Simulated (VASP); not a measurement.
# Zr (P6_3/mmc) in VASP: a series of runs, part 2 of 2

VASP 6.6.1. Earlier steps stand in the parts before.

## 3. Relaxation of cell and atoms, PBEsol

Contents of INCAR:

```
  PREC = Accurate
  ENCUT = 600
  EDIFF = 1E-6
  ISMEAR = 0
  SIGMA = 0.1
  LREAL = F
  LASPH = T
  NELM = 100
  ALGO = Fast
  ISIF = 3
  LWAVE = F
  LCHARG = F
  GGA = PS
  IBRION = 2
  NSW = 80
  EDIFFG = -0.01
```

Contents of KPOINTS:

```
regular mesh
0
Gamma
  18 18 8
```

Contents of POSCAR:

```
Zr
1.0
    3.1859744037      0.0000000000      0.0000000000
   -1.5929872019      2.7591347694      0.0000000000
    0.0000000000      0.0000000000      5.1069026752
Zr
2
Direct
    0.3333333333      0.6666666667      0.2500000000
    0.6666666667      0.3333333333      0.7500000000
```

Potentials or basis: VASP PAW PBE potentials, release 64 (Zr_sv).

Started as:

```
cat potpaw_PBE.64/Zr_sv/POTCAR > POTCAR
mpirun -np 1 vasp_std > vasp.out
```

OUTCAR:

```text
PREC = Accurate
   ENCUT = 600
   EDIFF = 1E-6
   ISMEAR = 0
   LREAL = F
   LASPH = T
   NELM = 100
   ISIF = 3
   GGA = PS
   IBRION = 2
   NSW = 80
   EDIFFG = -0.01

 ion  position               nearest neighbor table
   1  0.333  0.667  0.250-   2 3.15   2 3.15   2 3.15   2 3.15   2 3.15   2 3.15
   2  0.667  0.333  0.750-   1 3.15   1 3.15   1 3.15   1 3.15   1 3.15   1 3.15

  LATTYP: Found a hexagonal cell.
 ALAT       =     3.1859744037
 C/A-ratio  =     1.6029327383

  Lattice vectors:

 A1 = (   3.1859744037,   0.0000000000,   0.0000000000)
 A2 = (  -1.5929872019,   2.7591347694,   0.0000000000)
 A3 = (   0.0000000000,   0.0000000000,   5.1069026752)

Analysis of symmetry for initial positions (statically):
=====================================================================
 Subroutine PRICEL returns:
 Original cell was already a primitive cell.

 Routine SETGRP: Setting up the symmetry group for a
 hexagonal supercell.

 Subroutine GETGRP returns: Found 24 space group operations
 (whereof 12 operations were pure point group operations)
 out of a pool of 24 trial point group operations.

The static configuration has the point symmetry D_3d.
 The point group associated with its full space group is D_6h.

Analysis of symmetry for dynamics (positions and initial velocities):
=====================================================================
 Subroutine PRICEL returns:
 Original cell was already a primitive cell.

 Routine SETGRP: Setting up the symmetry group for a
 hexagonal supercell.

 Subroutine GETGRP returns: Found 24 space group operations
 (whereof 12 operations were pure point group operations)
 out of a pool of 24 trial point group operations.

The dynamic configuration has the point symmetry D_3d.
 The point group associated with its full space group is D_6h.

 Subroutine INISYM returns: Found 24 space group operations
 (whereof 12 operations are pure point group operations),
 and found     1 'primitive' translations

----------------------------------------------------------------------------------------

                                     Primitive cell

  volume of cell :      44.8924

  direct lattice vectors                    reciprocal lattice vectors
     3.185974404  0.000000000  0.000000000     0.313875717  0.181216230  0.000000000
    -1.592987202  2.759134769  0.000000000     0.000000000  0.362432459  0.000000000
     0.000000000  0.000000000  5.106902675     0.000000000  0.000000000  0.195813405

  length of vectors
     3.185974404  3.185974404  5.106902675     0.362432459  0.362432459  0.195813405

  position of ions in fractional coordinates (direct lattice)
     0.333333333  0.666666667  0.250000000
     0.666666667  0.333333333  0.750000000

  ion indices of the primitive-cell ions
   primitive index   ion index
                 1           1
                 2           2

----------------------------------------------------------------------------------------
[... 50 lines left out ...]
  0.388889  0.111111  0.000000     12.000000
 [... further k-points ...]
   k-points           NKPTS =    185   k-points in BZ     NKDIM =    185   number of bands    NBANDS=     16
   number of dos      NEDOS =    301   number of ions     NIONS =      2
   total plane-waves  NPLWV =  32928
   dimension x,y,z NGX =    28 NGY =   28 NGZ =   42
   dimension x,y,z NGXF=    56 NGYF=   56 NGZF=   84
   ions per type =               2
   NGX,Y,Z   is equivalent  to a cutoff of  14.61, 14.61, 13.67 a.u.
   NGXF,Y,Z  is equivalent  to a cutoff of  29.22, 29.22, 27.34 a.u.
 SYSTEM =  unknown system
   PREC   = accura    normal or accurate (medium, high low for compatibility)
   ISTART =      0    job   : 0-new  1-cont  2-samecut
   ICHARG =      2    charge: 1-file 2-atom 10-const
   ISPIN  =      1    spin polarized calculation?
   LNONCOLLINEAR =      F non collinear calculations
   LSORBIT =      F    spin-orbit coupling
   LASPH  =      T    aspherical Exc in radial PAW
   ENCUT  =  600.0 eV  44.10 Ry    6.64 a.u.   6.36  6.36 10.20*2*pi/ulx,y,z
   NELM   =    100;   NELMIN=  2; NELMDL= -5     # of ELM steps
   EDIFF  = 0.1E-05   stopping-criterion for ELM
   LREAL  =      F    real-space projection
   EDIFFG = -.1E-01   stopping-criterion for IOM
   NSW    =     80    number of steps for IOM
   IBRION =      2    ionic relax: 0-MD 1-quasi-New 2-CG
   NFREE  =      1    steps in history (QN), initial steepest desc. (CG)
   ISIF   =      3    stress and relaxation
   ISYM   =      2    0-nonsym 1-usesym 2-fastsym
   POTIM  = 0.5000    time-step for ionic-motion
   TEBEG  =    0.0;   TEEND  =   0.0 temperature during run
   PSTRESS=    0.0 pullay stress
   NELECT =      24.0000    total number of electrons
   NUPDOWN=      -1.0000    fix difference up-down
   EMIN   =  10.00;   EMAX   =-10.00  energy-range for DOS
   EFERMI =   0.00;   METHOD = LEGACY
   ISMEAR =     0;   SIGMA  =   0.10  broadening in eV -4-tet -1-fermi 0-gaus
   EFERMI_NEDOS =   21; number of points for ismear=-14 and -15
   IALGO  =     68    algorithm
   IMIX   =      4    mixing-type and parameters
     AMIX     =   0.40;   BMIX     =  1.00
     AMIX_MAG =   1.60;   BMIX_MAG =  1.00
  volume/ion in A,a.u.               =      22.45       151.47
  Fermi-wavevector in a.u.,A,eV,Ry     =   1.328682  2.510845 24.019662  1.765395
  Thomas-Fermi vector in A             =   2.457901
   LORBIT       =      0    0 simple, 1 ext, 2 COOP (PROOUT), +10 PAW based schemes
   GGA     = PS    functional components
   LHFCALC =     F    Hartree Fock is set to
   AEXX    =    0.0000 exact exchange contribution
   IVDW    =     0    specifies the selected vdW correction
   LEPSILON=     F    determine dielectric tensor
   LRPA    =     F    only Hartree local field effects (RPA)
 conjugate gradient relaxation of ions
 non-spin polarized calculation
 RMM-DIIS sequential band-by-band and
 Gauss-broadening in eV      SIGMA  =   0.10
  energy-cutoff  :      600.00
  volume of cell :       44.89
 maximum number of plane-waves:      1526
 NGX is ok and might be reduce to    28

--------------------------------------- Ionic step        1  -------------------------------------------

 number of electron      24.0000000 magnetization

 Free energy of the ion-electron system (eV)
  ---------------------------------------------------
  ext. energy  EPLUGINS =         0.00000000
  ---------------------------------------------------
  free energy    TOTEN  =       -18.16739843 eV

  energy without entropy =      -18.15647349  energy(sigma->0) =      -18.16193596

------------------------ aborting loop because EDIFF is reached ----------------------------------------

  FORCE on cell =-STRESS in cart. coord.  units (eV):
  Direction    XX          YY          ZZ          XY          YZ          ZX
  --------------------------------------------------------------------------------------
  -------------------------------------------------------------------------------------
  Total        0.0364150      0.0364150      0.0654074     -0.0000000      0.0000000      0.0000000
  in kB        1.2996238      1.2996238      2.3343441     -0.0000000      0.0000000      0.0000000
  external PRESSURE =       1.6445306 kB  Pullay stress =       0.0000000 kB
[... 59 lines left out ...]
--------------------------------------- Ionic step        3  -------------------------------------------

 number of electron      24.0000000 magnetization

 Free energy of the ion-electron system (eV)
  ---------------------------------------------------
  ext. energy  EPLUGINS =         0.00000000
  ---------------------------------------------------
  free energy    TOTEN  =       -18.16744159 eV

  energy without entropy =      -18.15652090  energy(sigma->0) =      -18.16198124

 E-fermi :   9.2588     XC(G=0): -11.3624

 val. band max:        9.2563037040   @ k =   0.2778   0.2222   0.5000
 cond. band min:       9.2675187830   @ k =   0.0000   0.0000   0.5000
 fundamental gap:      0.0112150790
 Fermi energy:         9.2587668724

 k-point     1 :       0.0000    0.0000    0.0000
  band No.  band energies     occupation
      1     -39.4142      2.00000
      2     -39.2384      2.00000
      3     -18.0256      2.00000
      4     -17.0469      2.00000
      5     -17.0469      2.00000
      6     -16.9041      2.00000
[... 433 lines left out ...]
      3     -17.7985      2.00000
      4     -17.6164      2.00000
      5     -17.5413      2.00000
      6     -17.3269      2.00000
[... 8 lines left out ...]
     15      10.7007      0.00000
     16      13.7367      0.00000

 [... further k-points ...]

------------------------ aborting loop because EDIFF is reached ----------------------------------------

  FORCE on cell =-STRESS in cart. coord.  units (eV):
  Direction    XX          YY          ZZ          XY          YZ          ZX
  --------------------------------------------------------------------------------------
  -------------------------------------------------------------------------------------
  Total       -0.0081723     -0.0081723      0.0086556      0.0000000      0.0000000      0.0000000
  in kB       -0.2911496     -0.2911496      0.3083671      0.0000000      0.0000000      0.0000000
  external PRESSURE =      -0.0913107 kB  Pullay stress =       0.0000000 kB
[... 17 lines left out ...]
  FREE ENERGIE OF THE ION-ELECTRON SYSTEM (eV)
  ---------------------------------------------------
  free  energy   TOTEN  =       -18.1674415876 eV

  energy  without entropy=      -18.1565208988  energy(sigma->0) =      -18.16198124

 reached required accuracy - stopping structural energy minimisation
```

OSZICAR:

```text
N       E                     dE             d eps       ncg     rms          rms(c)
DAV:   1     0.237831156635E+03    0.23783E+03   -0.14577E+04  5920   0.166E+03
DAV:   2    -0.329743923845E+01   -0.24113E+03   -0.23879E+03  7424   0.438E+02
DAV:   3    -0.186469856218E+02   -0.15350E+02   -0.15198E+02 11168   0.851E+01
[... 32 lines left out ...]
RMM:   4    -0.181674292980E+02   -0.31913E-04   -0.17142E-04  7431   0.919E-02    0.187E-02
RMM:   5    -0.181674352101E+02   -0.59121E-05   -0.10521E-04  7643   0.675E-02    0.185E-02
RMM:   6    -0.181674387968E+02   -0.35867E-05   -0.34757E-05  8182   0.349E-02    0.268E-02
RMM:   7    -0.181674412340E+02   -0.24372E-05   -0.14056E-05  6667   0.338E-02    0.641E-03
RMM:   8    -0.181674415876E+02   -0.35360E-06   -0.42753E-06  5268   0.133E-02
   3 F= -.18167442E+02 E0= -.18161981E+02  d E =-.431619E-04
```

Wall time 3 min (1 thread of Intel Xeon 6975P-C (Granite Rapids), shared host); peak memory 0.28 GiB.

Results:

```yaml
Free_energy: -18.1674 eV
Relaxed_volume: 22.49 Å³/atom
Relaxed_cell: a = 3.187 Å, b = 3.187 Å, c = 5.111 Å, α = 90.00°, β = 90.00°, γ = 120.00°
Space_group_after_relaxing_to_0.1_Å: P6_3/mmc (No. 194)
Energy_gained_by_relaxing: 0.0 meV/atom
Ionic_steps: 3
Pressure_after_relaxing: 0.0 GPa
Band_gap_on_the_k_mesh: zero (bands 12 and 13 overlap by 1.20 eV)
```

Final structure:
```
Zr
1.0
     3.18746    0.00000    0.00000
    -1.59373    2.76042    0.00000
     0.00000    0.00000    5.11118
Zr
2
Direct
  0.33333 0.66667 0.25000
  0.66667 0.33333 0.75000
```

Caveat: the PAW data sets were made with another functional, which shifts forces and pressure a little.
